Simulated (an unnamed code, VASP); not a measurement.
**Li4GePb in VASP and in the unnamed code**

```
Li Ge Pb
1.0
    -2.59410    2.59410    8.56196
     2.59410   -2.59410    8.56196
     2.59410    2.59410   -8.56196
Li Ge Pb
8 2 2
Direct
  0.63597 0.63938 0.52332
  0.38938 0.36606 0.50341
  0.11606 0.11265 0.47668
  0.86265 0.88597 0.49659
  0.11403 0.61062 0.97668
  0.36062 0.88394 0.99659
  0.63394 0.13735 0.02332
  0.88735 0.36403 0.00341
  0.75000 0.25000 0.50000
  0.00000 0.00000 0.00000
  0.25000 0.75000 0.50000
  0.50000 0.50000 0.00000
```

Alike in both runs: functional PBE; k mesh 4 × 4 × 4; occupations gaussian, width 0.1 eV; no spin polarisation.

The unnamed code relaxed the structure, and its values are those at the end. VASP's run is a single point on that final structure, the one shown.

|  | VASP | unnamed code |
| --- | --- | --- |
| version | VASP 6.6.1 | unnamed code |
| potentials or method | VASP PAW PBE potentials, release 64 (Li_sv, Ge_d, Pb_d) | scalar-relativistic, plane waves, PAW |
| plane-wave cutoff (eV) | 520 | 420 |
| valence electrons in the cell | 80 | 80 |

|  | VASP | unnamed code | unnamed code less VASP |
| --- | --- | --- | --- |
| gap on the k mesh at the Fermi level (eV) | 0.02 | 0.02 | +0.001 |
| least direct gap on the mesh (eV) | 0.11 | 0.11 | +0.002 |

The k mesh is coarse, so the values compare programs but aren't converged. Neither program's run includes spin-orbit coupling. Noted on VASP's run: the cutoff is under 1.25 times that of the potentials, so the pressure is a little rough.

Cost of the runs:

- unnamed code: 165 s of wall time on 1 thread of an Arm Neoverse V2, started by `dft run input.yaml --threads 1 --pin off --max-ram 2560MiB --backend cpu --events-out ev --progress --plain --runs-dir out`.

Each time is that of a single run on a shared host, so it is rough. The unnamed code's time covers its whole relaxation, of 16 steps. The unnamed code was a development build.
